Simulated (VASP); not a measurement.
Input of a VASP 6.6.1 run:

File INCAR:

```
SYSTEM = Li
ALGO = Normal
EDIFF = 1E-8
ENCUT = 520
GGA = PE
ISIF = 2
ISMEAR = -1
LASPH = .True.
LCHARG = .False.
LEFG = .True.
LREAL = .False.
LWAVE = .False.
NBANDS = 10
NELM = 80
PREC = Accurate
SIGMA = 0.05
```

Contents of KPOINTS:

```
k-points
0
Gamma
  16 16 9
  0 0 0
```

POSCAR

```
Li
1.0
    3.0846649090      0.0000000000      0.0000000000
   -1.5423324545      2.6713981734      0.0000000000
    0.0000000000      0.0000000000      5.0446620624
Li
2
Direct
    0.3333333333      0.6666666667      0.2500000000
    0.6666666667      0.3333333333      0.7500000000
```

Potentials or basis: VASP PAW PBE potentials, release 64 (Li_sv).

Launch:

```sh
$ cat potpaw_PBE.64/Li_sv/POTCAR > POTCAR
$ mpirun -np 1 vasp_std > vasp.out
```

Task: Predict the band gap on the k mesh.

Result: Zero (bands 3 and 4 overlap by 3.93 eV).

Time and hardware: the VASP run behind this (2 atoms in its input) took 52 s on one MPI rank of virtual AMD Turin. The host was shared with other jobs.
